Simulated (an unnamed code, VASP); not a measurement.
Ge: VASP beside the unnamed code

```
CELL_PARAMETERS angstrom
3.99697 0.00000 0.00000
-1.99848 3.46148 0.00000
0.00000 0.00000 6.59637
ATOMIC_POSITIONS crystal
Ge 0.66667 0.33333 0.14250
Ge 0.33333 0.66667 0.56291
Ge 0.66667 0.33333 0.43709
Ge 0.33333 0.66667 0.93709
```

Alike in both runs: task single point; functional PBEsol; k mesh 12 × 12 × 8; occupations gaussian, width 0.15 eV; no spin polarisation.

|  | VASP | unnamed code |
| --- | --- | --- |
| version | VASP 6.6.1 | unnamed code |
| potentials or method | VASP PAW PBE potentials, release 64 (Ge_d) | scalar-relativistic, plane waves, PAW |
| plane-wave cutoff (eV) | 520 | 420 |
| valence electrons in the cell | 56 | 56 |

```tsv
	VASP	unnamed code	unnamed code less VASP
gap on the k mesh at the Fermi level (eV)	none	none	-
pressure (GPa)	8.8	8.5	-0.35
traceless stress, the component that is largest in VASP (GPa)	23.52	22.68	-0.847
rms of the force components (eV/Å)	4.752	4.602	-0.1498
```

VASP's potentials were made for PBE, not for PBEsol. Atom by atom the forces differ by 0.152 eV/Å (rms over components). A gap of «none» marks a metal or a gap that the smearing closes.

How long it took:

- unnamed code: 19 s of wall time on 1 thread of an Intel Xeon Platinum 8488C (Sapphire Rapids), started by `dft run input.yaml --threads 1 --pin off --max-ram 2560MiB --backend cpu --events-out ev --progress --plain --runs-dir out`.

Each run was timed once on a host shared with other jobs, which can slow it. A time includes anything else that the run computed. The unnamed code was a development build.
